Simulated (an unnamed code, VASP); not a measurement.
**GdN: VASP beside the unnamed code**

Contents of INCAR:

```
SYSTEM = GdN
ALGO     = Normal         ! electronic algorithm
EDIFF    = 1E-6           ! SCF threshold, eV
ENCUT    = 520            ! plane-wave cutoff, eV
GGA      = PE             ! functional
ISIF     = 2              ! what is computed and relaxed
ISMEAR   = 0              ! smearing method
ISPIN    = 2              ! spin polarisation
LASPH    = .TRUE.         ! aspherical terms in the spheres
LCHARG   = .TRUE.         ! write CHGCAR
LELF     = .TRUE.         ! ELF
LMAXMIX  = 6              ! l up to which the mixer works
LORBIT   = 11             ! projections on sites
LREAL    = .FALSE.        ! projectors in reciprocal space
LVHAR    = .TRUE.       
LWAVE    = .FALSE.        ! write WAVECAR
MAGMOM   = 7.55 0         ! initial moments
NBANDS   = 22             ! bands
NELM     = 150            ! most SCF steps
PREC     = Accurate       ! precision mode
SIGMA    = 0.05           ! smearing width, eV
```

File KPOINTS:

```
k-points
0
G
  12 12 12
  0 0 0
```

File POSCAR:

```
GdN
1.0
    0.0000000000      2.4927984072      2.4927984072
    2.4927984072      0.0000000000      2.4927984072
    2.4927984072      2.4927984072      0.0000000000
Gd N
1 1
Direct
    0.5000000000      0.5000000000      0.5000000000
    0.0040115558     -0.0040115558      0.0040115558
```

Input for the unnamed code:

```yaml
crystal:
  lattice:
    - [0.0, 2.4927984072, 2.4927984072]
    - [2.4927984072, 0.0, 2.4927984072]
    - [2.4927984072, 2.4927984072, 0.0]
  atoms:
    - { symbol: Gd, position: [0.5, 0.5, 0.5], spin: 7.55 }
    - { symbol: "N", position: [0.0040115558, -0.0040115558, 0.0040115558] }
basis:
  ecutwfc: 420
  ecutrho_ratio: 4
kpoints:
  mp_grid: { grid: [12, 12, 12] }
hamiltonian:
  xc: pbe
scf:
  occupations: { method: gaussian, width: 0.05 }
  lower_state_search: "off"
output:
  forces: true
  stress: true
  eigenvalues: true
  populations: true
magnetization:
  spin_polarized: true
checkpoint:
  read: start.run
  write: ck
  compress: false
  write_wavefunctions: false
  write_every: 100000
```

Alike in both runs: task single point; functional PBE; k mesh 12 × 12 × 12; occupations gaussian, width 0.05 eV; collinear spin.

|  | VASP | unnamed code |
| --- | --- | --- |
| version | VASP 6.6.1 | unnamed code |
| potentials or method | VASP PAW PBE potentials, release 64 (Gd, N) | scalar-relativistic, plane waves, PAW |
| plane-wave cutoff (eV) | 520 | 420 |
| valence electrons in the cell | 23 | 23 |

|  | VASP | unnamed code | unnamed code less VASP |
| --- | --- | --- | --- |
| gap on the k mesh at the Fermi level (eV) | none | none | - |
| pressure (GPa) | 0.1 | -0.1 | -0.18 |
| rms of the force components (eV/Å) | 0.010 | 0.009 | -0.0004 |
| net moment per atom (μB) | 3.50 | 3.50 | 0.000 |
| size of the moment on the site where the two differ most (μB) | 6.80 | 6.86 | +0.056 |

Site moments also hang on the region over which each program counts them. Atom by atom the forces differ by 0.000 eV/Å (rms over components). A gap of «none» marks a metal or a gap that the smearing closes.

Spin-orbit coupling is off throughout.

Run times:

- unnamed code: 13 s of wall time on 2 threads of an Intel Xeon Platinum 8259CL (Skylake/Cascade Lake), started by `dft run input.yaml --threads 2 --pin off --max-ram 3072MiB --backend cpu --events-out ev --progress --plain --runs-dir out`.

Each time is that of a single run on a shared host, so it is rough. A run may also have computed things that aren't shown. The unnamed code was a development build.
